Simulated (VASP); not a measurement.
Input of a VASP 6.6.1 run:

File INCAR:

```
SYSTEM = Si6W
PREC     = Accurate       ! precision mode
ENCUT    = 520            ! plane-wave cutoff, eV
EDIFF    = 1E-6           ! SCF threshold, eV
ISMEAR   = 0              ! smearing method
SIGMA    = 0.05           ! smearing width, eV
LREAL    = .FALSE.        ! projectors in reciprocal space
LASPH    = .TRUE.         ! aspherical terms in the spheres
NELM     = 150            ! most SCF steps
ALGO     = Normal         ! electronic algorithm
ISIF     = 2              ! what is computed and relaxed
LWAVE    = .FALSE.        ! write WAVECAR
LCHARG   = .FALSE.        ! write CHGCAR
ISPIN    = 2              ! spin polarisation
MAGMOM   = 0 0 0 0 0 0 4  ! initial moments
LORBIT   = 11             ! projections on sites
LMAXMIX  = 4              ! l up to which the mixer works
LDIPOL   = .TRUE.       
IDIPOL   = 3            
DIPOL    = 0.5 0.5 0.487
GGA      = PS             ! functional
NBANDS   = 32             ! bands
```

The input KPOINTS:

```
Automatic mesh
0
G
  9 9 1
  0 0 0
```

The input POSCAR:

```
Si6W
1.0
    3.8248883545      0.0000000000      0.0000000000
   -1.9124441773      3.3124504817      0.0000000000
    0.0000000000      0.0000000000     26.1211317213
Si W
6 1
Direct
    0.6666666667      0.3333333333      0.3254070340
    0.3333333333      0.6666666667      0.3559122531
    0.3333333333      0.6666666667      0.4464642100
    0.6666666667      0.3333333333      0.4756407863
    0.6666666667      0.3333333333      0.5672640819
    0.3333333333      0.6666666667      0.5929366410
    1.0000000000      1.0000000000      0.6454777522
```

Potentials or basis: VASP PAW PBE potentials, release 64 (Si, W_sv).

Launch:

```bash
$ cat potpaw_PBE.64/Si/POTCAR potpaw_PBE.64/W_sv/POTCAR > POTCAR
$ mpirun -np 1 vasp_std > vasp.out
```

Problem. Predict the net moment.

Solution. -0.18 μB per cell.

Problem. Predict the largest force.

Solution. 2.974 eV/Å.

Problem. What does it give for the site moments?

Solution. Si -0.14, -0.01, -0.04, -0.00 (each value once); W +0.27 μB.

Forces on the atoms (eV/Å):
```
Si   0.000  0.000  0.507
Si   0.000  0.000 -0.556
Si   0.000  0.000  0.035
Si   0.000  0.000  0.253
Si   0.000  0.000  0.818
Si   0.000  0.000  1.918
W    0.000  0.000 -2.974
```

Caveat: the PAW data sets were made with another functional, which shifts forces and pressure a little.

Timing: the PBEsol single point behind this (7 atoms in its input) needed 15 min of wall time on one MPI rank of AMD EPYC 9R45 (Zen 5). The host was shared with other jobs, which can slow a run.
